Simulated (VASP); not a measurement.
# Al2O3 (P1) in VASP: a series of runs, part 2 of 2

VASP 6.6.1. The steps go on from the part before.

## Step 3: Single point, PBEsol

The input, INCAR:

```
SYSTEM = Al2O3
PREC = Accurate
ENCUT = 520
EDIFF = 1E-6
ISMEAR = -1
SIGMA = 0.24
LREAL = .FALSE.
LASPH = .TRUE.
NELM = 120
ALGO = Normal
ISIF = 2
LWAVE = .FALSE.
LCHARG = .TRUE.
GGA = PS
LELF = .TRUE.
LVHAR = .TRUE.
NBANDS = 64
GGA_COMPAT = .FALSE.
```

The input, KPOINTS:

```
regular mesh
0
G
  4 4 4
  0 0 0
```

The input, POSCAR:

```
Al2O3
1.0
   -2.4025140000     -1.3870920000      8.7441690000
    2.4025140000     -1.3870920000      8.7441690000
    0.0000000000      2.7741840000      8.7441690000
Al O
8 12
Direct
    0.0956573210      0.1498089305      0.0138722860
    0.0975172557      0.2554767930      0.1939075494
    0.3597751922      0.2675800999      0.3517428933
    0.4212708789      0.4215206173      0.4164934056
    0.5646516120      0.5809262310      0.5692563512
    0.6778438409      0.6561582233      0.6880883140
    0.7704339440      0.8795696244      0.8568670102
    0.8917317502      0.9413048224      0.9497893311
    0.9282338612      0.3227847358      0.6433523832
    0.1229659835      0.9282890743      0.5770300314
    0.3080991425      0.5749446219      0.9751202304
    0.5792427394      0.9013220280      0.3945591008
    0.8649913279      0.5966474181      0.1935442680
    0.5106740970      0.1688654749      0.9585463343
    0.4531185756      0.8045421261      0.1366856337
    0.7035373857      0.3380868618      0.0812954947
    0.7404284305      0.2020756883      0.4534089748
    0.0444467841      0.5166604736      0.8407183475
    0.3723777618      0.0255743717      0.7325383683
    0.0860650594      0.6364052447      0.3960922488
```

Potentials or basis: VASP PAW PBE potentials, release 64 (Al, O).

The run is started by

```
$ cat potpaw_PBE.64/Al/POTCAR potpaw_PBE.64/O/POTCAR > POTCAR
$ mpirun -np 1 vasp_std > vasp.out
```

OUTCAR:

```text
SYSTEM = Al2O3
   PREC = Accurate
   ENCUT = 520
   EDIFF = 1E-6
   ISMEAR = -1
   LREAL = .FALSE.
   LASPH = .TRUE.
   NELM = 120
   ISIF = 2
   GGA = PS

 ion  position               nearest neighbor table
   1  0.096  0.150  0.014-  19 1.78  18 1.85  16 1.89  15 2.09  17 2.25  20 2.48   4 2.49   2 2.55
                             4 2.82   4 3.04   6 3.21   7 3.29
   2  0.098  0.255  0.194-  13 1.68  14 1.82  10 1.85  18 1.95  17 1.98  15 2.35   1 2.55   7 2.68
                             7 2.84   5 2.86   7 2.88   5 3.21   8 3.26
   3  0.360  0.268  0.352-  12 1.71   9 1.92  16 1.94  11 1.95  20 1.97  19 2.00   4 2.46   6 2.63
                             6 2.85   6 2.92   8 3.03   8 3.27
   4  0.421  0.422  0.416-  17 1.76  20 1.81  16 1.91  15 1.98  19 2.05  18 2.30   3 2.46   1 2.49
                             1 2.82   1 3.04
   5  0.565  0.581  0.569-  13 1.71  12 1.85  11 2.04  14 2.04  10 2.05   9 2.17   6 2.69   8 2.74
                             8 2.82   2 2.86   8 2.96   7 3.20   2 3.21   7 3.24
   6  0.678  0.656  0.688-   9 1.79  12 1.84  19 1.88  20 1.89  16 1.92  11 2.13   3 2.63   5 2.69
                             3 2.85   3 2.92   1 3.21
   7  0.770  0.880  0.857-  15 1.75  14 1.76  18 1.79  10 1.85  13 1.98  17 2.00   8 2.42   2 2.68
                             2 2.84   2 2.88   5 3.20   5 3.24   1 3.29
   8  0.892  0.941  0.950-  13 1.80   9 1.92  14 1.95  10 1.99  11 1.99  12 2.01   7 2.42   5 2.74
                             5 2.82   5 2.96   3 3.03   2 3.26   3 3.27
   9  0.928  0.323  0.643-   6 1.79   8 1.92   3 1.92   5 2.17
  10  0.123  0.928  0.577-   2 1.85   7 1.85   8 1.99   5 2.05
  11  0.308  0.575  0.975-   3 1.95   8 1.99   5 2.04   6 2.13
  12  0.579  0.901  0.395-   3 1.71   6 1.84   5 1.85   8 2.01
  13  0.865  0.597  0.194-   2 1.68   5 1.71   8 1.80   7 1.98
  14  0.511  0.169  0.959-   7 1.76   2 1.82   8 1.95   5 2.04
  15  0.453  0.805  0.137-   7 1.75   4 1.98   1 2.09   2 2.35
  16  0.704  0.338  0.081-   1 1.89   4 1.91   6 1.92   3 1.94
  17  0.740  0.202  0.453-   4 1.76   2 1.98   7 2.00   1 2.25
  18  0.044  0.517  0.841-   7 1.79   1 1.85   2 1.95   4 2.30
  19  0.372  0.026  0.733-   1 1.78   6 1.88   3 2.00   4 2.05
  20  0.086  0.636  0.396-   4 1.81   6 1.89   3 1.97   1 2.48

  LATTYP: Found a trigonal (rhomboedric) cell.
 ALAT       =     9.1736900557
 COS(alpha) =     0.8628253932

  Lattice vectors:

 A1 = (  -2.4025140000,  -1.3870920000,   8.7441690000)
 A2 = (   2.4025140000,  -1.3870920000,   8.7441690000)
 A3 = (   0.0000000000,   2.7741840000,   8.7441690000)

Analysis of symmetry for initial positions (statically):
=====================================================================
 Subroutine PRICEL returns:
 Original cell was already a primitive cell.

 Routine SETGRP: Setting up the symmetry group for a
 trigonal (rhombohedral) supercell.

 Subroutine GETGRP returns: Found  1 space group operations
 (whereof  1 operations were pure point group operations)
 out of a pool of 12 trial point group operations.

The static configuration has the point symmetry C_1 .

Analysis of symmetry for dynamics (positions and initial velocities):
=====================================================================
 Subroutine PRICEL returns:
 Original cell was already a primitive cell.

 Routine SETGRP: Setting up the symmetry group for a
 trigonal (rhombohedral) supercell.

 Subroutine GETGRP returns: Found  1 space group operations
 (whereof  1 operations were pure point group operations)
 out of a pool of 12 trial point group operations.

The dynamic configuration has the point symmetry C_1 .
[... 118 lines left out ...]
   number of dos      NEDOS =    301   number of ions     NIONS =     20
   total plane-waves  NPLWV = 343000
   dimension x,y,z NGX =    70 NGY =   70 NGZ =   70
   dimension x,y,z NGXF=   140 NGYF=  140 NGZF=  140
   ions per type =               8  12
   NGX,Y,Z   is equivalent  to a cutoff of  12.69, 12.69, 12.69 a.u.
   NGXF,Y,Z  is equivalent  to a cutoff of  25.37, 25.37, 25.37 a.u.
 SYSTEM =  Al2O3
   PREC   = accura    normal or accurate (medium, high low for compatibility)
   ISTART =      0    job   : 0-new  1-cont  2-samecut
   ICHARG =      2    charge: 1-file 2-atom 10-const
   ISPIN  =      1    spin polarized calculation?
   LNONCOLLINEAR =      F non collinear calculations
   LSORBIT =      F    spin-orbit coupling
   LASPH  =      T    aspherical Exc in radial PAW
   ENCUT  =  520.0 eV  38.22 Ry    6.18 a.u.  17.06 17.06 17.06*2*pi/ulx,y,z
   NELM   =    120;   NELMIN=  2; NELMDL= -5     # of ELM steps
   EDIFF  = 0.1E-05   stopping-criterion for ELM
   LREAL  =      F    real-space projection
   EDIFFG = 0.1E-04   stopping-criterion for IOM
   NSW    =      0    number of steps for IOM
   IBRION =     -1    ionic relax: 0-MD 1-quasi-New 2-CG
   NFREE  =      0    steps in history (QN), initial steepest desc. (CG)
   ISIF   =      2    stress and relaxation
   ISYM   =      2    0-nonsym 1-usesym 2-fastsym
   POTIM  = 0.5000    time-step for ionic-motion
   TEBEG  =    0.0;   TEEND  =   0.0 temperature during run
   PSTRESS=    0.0 pullay stress
   NELECT =      96.0000    total number of electrons
   NUPDOWN=      -1.0000    fix difference up-down
   EMIN   =  10.00;   EMAX   =-10.00  energy-range for DOS
   EFERMI =   0.00;   METHOD = LEGACY
   ISMEAR =    -1;   SIGMA  =   0.24  broadening in eV -4-tet -1-fermi 0-gaus
   EFERMI_NEDOS =   21; number of points for ismear=-14 and -15
   IALGO  =     38    algorithm
   IMIX   =      4    mixing-type and parameters
     AMIX     =   0.40;   BMIX     =  1.00
     AMIX_MAG =   1.60;   BMIX_MAG =  1.00
  volume/ion in A,a.u.               =       8.74        58.99
  Fermi-wavevector in a.u.,A,eV,Ry     =   1.340556  2.533283 24.450894  1.797090
  Thomas-Fermi vector in A             =   2.468859
   LORBIT       =      0    0 simple, 1 ext, 2 COOP (PROOUT), +10 PAW based schemes
   GGA     = PS    functional components
   LHFCALC =     F    Hartree Fock is set to
   AEXX    =    0.0000 exact exchange contribution
   IVDW    =     0    specifies the selected vdW correction
   LEPSILON=     F    determine dielectric tensor
   LRPA    =     F    only Hartree local field effects (RPA)
 non-spin polarized calculation
  energy-cutoff  :      520.00
  volume of cell :      174.84
 maximum number of plane-waves:      4727
 NGX is ok and might be reduce to    70
   NGX = 35   NGY = 35   NGZ = 35

 number of electron      96.0000001 magnetization

 Free energy of the ion-electron system (eV)
  ---------------------------------------------------
  ext. energy  EPLUGINS =         0.00000000
  ---------------------------------------------------
  free energy    TOTEN  =      -150.53475936 eV

  energy without entropy =     -150.53454965  energy(sigma->0) =     -150.53465451

 E-fermi :   8.9666     XC(G=0): -11.7779

 val. band max:        6.4029993513   @ k =   0.0000   0.0000   0.0000
 cond. band min:      10.7372648304   @ k =   0.0000   0.0000   0.0000
 fundamental gap:      4.3342654791
 Fermi energy:         8.9666346008

 k-point     1 :       0.0000    0.0000    0.0000
  band No.  band energies     occupation
      1     -14.0657      2.00000
      2     -12.8093      2.00000
      3     -12.2848      2.00000
      4     -11.9235      2.00000
      5     -11.3984      2.00000
      6     -11.0366      2.00000
[... 1501 lines left out ...]
     59      16.6290      0.00000
     60      16.9129      0.00000

 [... further k-points ...]

 [bands above 60 left out]

------------------------ aborting loop because EDIFF is reached ----------------------------------------

  FORCE on cell =-STRESS in cart. coord.  units (eV):
  Direction    XX          YY          ZZ          XY          YZ          ZX
  --------------------------------------------------------------------------------------
  -------------------------------------------------------------------------------------
  Total        3.6450898      5.8642631     11.3931954     -0.3335834     -0.6956893     10.0762212
  in kB       33.4024118     53.7381914    104.4035204     -3.0568496     -6.3750691     92.3351983
  external PRESSURE =      63.8480412 kB  Pullay stress =       0.0000000 kB

 VOLUME and BASIS-vectors are now :
 -----------------------------------------------------------------------------
  energy-cutoff  :      520.00
  volume of cell :      174.84
      direct lattice vectors                 reciprocal lattice vectors
    -2.402514000 -1.387092000  8.744169000    -0.208115333 -0.120155452  0.038120642
     2.402514000 -1.387092000  8.744169000     0.208115333 -0.120155452  0.038120642
     0.000000000  2.774184000  8.744169000     0.000000000  0.240310905  0.038120642

 POSITION                                       TOTAL-FORCE (eV/Angst)
 -----------------------------------------------------------------------------------
      0.13010     -0.30200      2.26770        -0.540637      3.444169     -0.986471
      0.37950      0.04830      4.78220        -3.107486      1.007074     -1.870019
     -0.22150      0.10560      8.56140         4.402041     -0.516716     -0.644318
      0.00060     -0.01360     11.01140         1.422168     -2.447839      2.053903
      0.03910     -0.00980     14.99480         2.016146      3.932156      1.826855
     -0.05210      0.05850     17.68150        -0.815769      1.163017      1.312726
[... 12 lines left out ...]
     -0.83320      1.48020      9.88520         0.129385     -1.970270      0.357450
      1.32220      0.09670      9.78090         0.501123      0.039118      1.135108
 -----------------------------------------------------------------------------------
    total drift:                               -0.000532     -0.000682     -0.000248

  FREE ENERGIE OF THE ION-ELECTRON SYSTEM (eV)
  ---------------------------------------------------
  free  energy   TOTEN  =      -150.5347593639 eV

  energy  without entropy=     -150.5345496504  energy(sigma->0) =     -150.53465451
```

Wall time 40 min (1 thread of Intel Xeon 8259CL, shared host); peak memory 0.83 GiB.

Results:

| Quantity | Value |
| --- | --- |
| Free energy | -150.5348 eV |
| Pressure | 6.4 GPa |
| Largest force | 4.785 eV/Å |
| Band gap on the k mesh | 4.33 eV |

Forces on the atoms (eV/Å):
```
Al  -0.541  3.444 -0.986
Al  -3.107  1.007 -1.870
Al   4.402 -0.517 -0.644
Al   1.422 -2.448  2.054
Al   2.016  3.932  1.827
Al  -0.816  1.163  1.313
Al  -0.211 -1.460 -3.823
Al  -0.962 -1.178  3.374
O   -1.598  1.698 -2.814
O   -0.725  0.710  1.232
O    0.622 -1.090  1.672
O   -0.981 -2.422 -0.479
O    1.262  0.041 -1.075
O    0.778 -3.013  0.937
O    3.959  1.372 -2.311
O    0.297  0.537  0.643
O   -2.455  0.132  0.949
O   -3.993  0.022 -1.490
O    0.129 -1.970  0.357
O    0.501  0.039  1.135
```

Caveat: the stress differs along the axes, from 3 to 10 GPa; the PAW data sets were made with another functional, which shifts forces and pressure a little.
